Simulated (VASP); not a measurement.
Set up this calculation in VASP 6.6.1, as the native input.

```yaml
Task: single point
Functional: PBE
Dispersion: D3(BJ)
Potentials_or_basis: VASP PAW PBE potentials, release 64 (Sb, Ga_d, O, C)
Cutoff: 520 eV
k_mesh: 6 × 6 × 1
Occupations: gaussian, width 0.1 eV
Spin: no spin polarisation
Dipole_correction: yes
Further_INCAR_settings: ALGO = Normal; EDIFF = 1e-06; NBANDS = 32
```

The structure of Ga2Sb2CO lies in POSCAR:

```
Ga2Sb2CO
1.0
    4.3343814621      0.0000000000      0.0000000000
   -2.1671907311      3.7536844559      0.0000000000
    0.0000000000      0.0000000000     23.3197422777
Sb Ga O C
2 2 1 1
Direct
    0.0000000000      0.0000000000      0.1715284823
    0.3333333333      0.6666666667      0.3301590654
    0.3333333333      0.6666666667      0.2094685204
    0.6666666667      0.3333333333      0.3632005095
    0.6666666667      0.7777777778      0.5218643557
    0.6666666667      0.7777777778      0.5711787943
```

The input as run:

INCAR

```
PREC = Accurate ; ENCUT = 520
EDIFF = 1E-6 ; ISMEAR = 0
SIGMA = 0.1 ; LREAL = F
LASPH = T ; NELM = 100
ALGO = Normal ; ISIF = 2
LWAVE = F ; LCHARG = F
LDIPOL = T ; IDIPOL = 3
DIPOL = 0.5 0.5 0.361 ; GGA = PE
IVDW = 12 ; NBANDS = 32
```

KPOINTS

```
regular mesh
0
Gamma
  6 6 1
```

Potentials or basis: VASP PAW PBE potentials, release 64 (Sb, Ga_d, O, C).

The run is started by

```bash
$ cat potpaw_PBE.64/Sb/POTCAR potpaw_PBE.64/Ga_d/POTCAR potpaw_PBE.64/O/POTCAR potpaw_PBE.64/C/POTCAR > POTCAR
$ mpirun -np 1 vasp_std > vasp.out
```

It gave:

The largest force is 0.714 eV/Å and the band gap on the k mesh is 0.04 eV (least direct gap 0.14 eV). The dispersion energy per atom is -0.162 eV.

Caveat: spin-orbit coupling is left out, which moves the levels of the heavy elements.

Run time: 3.3 min on 1 thread of Intel(R) Xeon(R) 6975P-C (Granite Rapids) (shared host), peak memory 0.62 GiB.
